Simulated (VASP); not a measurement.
Crystal: Rb2O3.

```xyz
20
Lattice="-4.6442 4.6442 4.6442 4.6442 -4.6442 4.6442 4.6442 4.6442 -4.6442" Properties=species:S:1:pos:R:3 pbc="T T T"
Rb    4.1448    4.1448    4.1448
Rb    1.8227   -1.8227    2.8215
Rb    0.4994    5.1436   -0.4994
Rb    2.8215    1.8227   -1.8227
Rb   -0.4994    0.4994    5.1436
Rb    1.8227    1.8227    1.8227
Rb    5.1436   -0.4994    0.4994
Rb   -1.8227    2.8215    1.8227
O     4.1417    4.6442   -2.3221
O    -2.3221    2.8246    4.6442
O     0.5025    4.6442    2.3221
O     2.3221    1.8196    4.6442
O    -2.3221    4.1417    4.6442
O     4.6442   -2.3221    2.8246
O     2.3221    0.5025    4.6442
O     4.6442    2.3221    1.8196
O     1.8196    4.6442    2.3221
O     4.6442   -2.3221    4.1417
O     2.8246    4.6442   -2.3221
O     4.6442    2.3221    0.5025
```

```yaml
Program: VASP 6.6.1
Task: relaxation of cell and atoms
Functional: LDA
Potentials_or_basis: VASP PAW LDA potentials, release 64 (Rb_sv, O)
Cutoff: 600 eV
k_mesh: 4 × 4 × 4
Occupations: gaussian, width 0.1 eV
Spin: no spin polarisation
```

At the start: pressure -1.0 GPa; volume 20.03 Å³/atom.

**Question.** Where does the relaxation end?

**Answer.** Over 9 steps the energy falls by 60.3 meV/atom and the volume is 17.56 Å³/atom (-12.4 %); space group I-43d (No. 220, to 0.1 Å) before and after.

The path:
| step | energy change (eV) | largest force (eV/Å) | pressure (GPa) | volume (Å³) |
| --- | --- | --- | --- | --- |
| 1 | 0.0000 | 2.7796 | -1.04 | 400.68 |
| 2 | 1.9508 | 3.8376 | -7.57 | 393.20 |
| 3 | -0.5700 | 0.1836 | -3.83 | 398.54 |
| 4 | -1.0262 | 0.1484 | -2.38 | 374.36 |
| 5 | -1.2005 | 0.1204 | -0.51 | 353.96 |
| 6 | -1.2044 | 0.1255 | -0.10 | 350.22 |
| 7 | -1.2044 | 0.1212 | -0.20 | 351.15 |
| 8 | -1.1956 | 0.3558 | 0.28 | 351.24 |
| 9 | -1.2057 | 0.0223 | -0.07 | 351.17 |

Final structure:
```
Rb O
1.0
    -4.44447    4.44447    4.44447
     4.44447   -4.44447    4.44447
     4.44447    4.44447   -4.44447
Rb O
8 12
Direct
  0.89375 0.89375 0.89375
  0.10625 0.50000 0.00000
  0.50000 0.00000 0.60625
  0.00000 0.10625 0.50000
  0.60625 0.50000 0.00000
  0.39375 0.39375 0.39375
  0.00000 0.60625 0.50000
  0.50000 0.00000 0.10625
  0.25000 0.20247 0.95247
  0.79753 0.25000 0.04753
  0.75000 0.29753 0.54753
  0.70247 0.75000 0.45247
  0.95247 0.25000 0.20247
  0.04753 0.79753 0.25000
  0.54753 0.75000 0.29753
  0.45247 0.70247 0.75000
  0.75000 0.45247 0.70247
  0.20247 0.95247 0.25000
  0.25000 0.04753 0.79753
  0.29753 0.54753 0.75000
```

Caveat: the relaxation stopped at a loose force limit of 0.05 eV/Å, so its end isn't a converged minimum.

Run time: the LDA cell relaxation behind this (20 atoms in its input) needed 1.8 h (wall time) on one MPI rank of Intel Xeon 8259CL. The command was `mpirun -np 1 vasp_std > vasp.out`. The host was shared with other jobs, which can slow a run.
